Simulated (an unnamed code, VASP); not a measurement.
**One calculation of AlIn3Sb2, two programs**

The input INCAR:

```
SYSTEM = AlIn3Sb2
ALGO     = Normal         ! electronic algorithm
EDIFF    = 1E-7           ! SCF threshold, eV
EDIFFG   = -0.04          ! ionic threshold
ENCUT    = 600            ! plane-wave cutoff, eV
GGA      = PE             ! functional
IBRION   = 2              ! ionic algorithm
ISIF     = 3              ! what is computed and relaxed
ISMEAR   = 0              ! smearing method
LASPH    = .TRUE.         ! aspherical terms in the spheres
LCHARG   = .FALSE.        ! write CHGCAR
LREAL    = .FALSE.        ! projectors in reciprocal space
LWAVE    = .FALSE.        ! write WAVECAR
NELM     = 60             ! most SCF steps
NSW      = 90             ! ionic steps
PREC     = Accurate       ! precision mode
SIGMA    = 0.1            ! smearing width, eV
```

KPOINTS

```
k-points
0
G
  3 3 3
  0 0 0
```

File POSCAR:

```
AlIn3Sb2
1.0
    4.1856628600      2.4165935800      2.9719626900
   -4.1856628600      2.4165935800      2.9719626900
    0.0000000000     -4.8331871600      2.9719626900
Al In Sb
1 3 2
Direct
    0.5000000000      0.5000000000      0.5000000000
    0.0000000000      0.5000000000      0.0000000000
    0.0000000000      0.0000000000      0.5000000000
    0.5000000000      0.0000000000      0.0000000000
    0.7708021400      0.7708021400      0.7708021400
    0.2291978600      0.2291978600      0.2291978600
```

Input for the unnamed code:

```yaml
crystal:
  lattice:
    - [4.18566286, 2.41659358, 2.97196269]
    - [-4.18566286, 2.41659358, 2.97196269]
    - [0.0, -4.83318716, 2.97196269]
  atoms:
    - { symbol: Al, position: [0.5, 0.5, 0.5] }
    - { symbol: In, position: [0.0, 0.5, 0.0] }
    - { symbol: In, position: [0.0, 0.0, 0.5] }
    - { symbol: In, position: [0.5, 0.0, 0.0] }
    - { symbol: Sb, position: [0.77080214, 0.77080214, 0.77080214] }
    - { symbol: Sb, position: [0.22919786, 0.22919786, 0.22919786] }
basis:
  ecutwfc: 420
kpoints:
  mp_grid: { grid: [3, 3, 3] }
hamiltonian:
  xc: pbe
scf:
  occupations: { method: gaussian, width: 0.1 }
  lower_state_search: "off"
output:
  forces: true
  stress: true
  eigenvalues: true
relax:
  adjacent_minimum: "off"
  f_tol: 0.04
  max_steps: 70
  cell: { stress_tol: 0.4 }
```

Change from the starting cell: species swapped into the Ag3AuS2 type (R-3m, No. 166).

Alike in both runs: task relaxation of cell and atoms; functional PBE; k mesh 3 × 3 × 3; occupations gaussian, width 0.1 eV; no spin polarisation.

```csv
,VASP,unnamed code
version,VASP 6.6.1,unnamed code
potentials or method,"VASP PAW PBE potentials, release 64 (Al, In_d, Sb), cutoff 600 eV","scalar-relativistic, plane waves, PAW"
valence electrons in the cell,52,72
```

VASP gave:

- gap on the k mesh at the Fermi level, each at its own relaxed structure (eV): none
- relaxed volume (Å³/atom): 44.98
- relaxed cell length with the largest relative difference (Å): 6.715

**Question.** What did the unnamed code give for the same quantities?

**Answer.** gap on the k mesh at the Fermi level, each at its own relaxed structure (eV): none; relaxed volume (Å³/atom): 45.12; relaxed cell length with the largest relative difference (Å): 6.721.

A gap of «none» marks a metal or a gap that the smearing closes. VASP's potentials hold 52 valence electrons a cell and the unnamed code's 72, so a difference there can come from the potentials and not from the codes.

The k mesh is coarse, so the values compare programs but aren't converged. Spin-orbit coupling is off throughout. Noted on VASP's run: the volume moved by over 15 %.

Cost of the runs:

|  | unnamed code | VASP |
| --- | --- | --- |
| wall time | 77 s | not given |
| run on | 1 thread | 1 core |
| processor | AMD EPYC 7R43 (Zen 3) | Intel Xeon Platinum 8259CL (Skylake/Cascade Lake) |
| launch command | `dft run input.yaml --threads 1 --pin off --max-ram 2560MiB --backend cpu --events-out ev --progress --plain --runs-dir out` | `mpirun -np 1 vasp_std > vasp.out` |

Each run was timed once on a shared host, so it is rough. The unnamed code's time covers its whole relaxation, of 14 steps. The unnamed code was a development build.
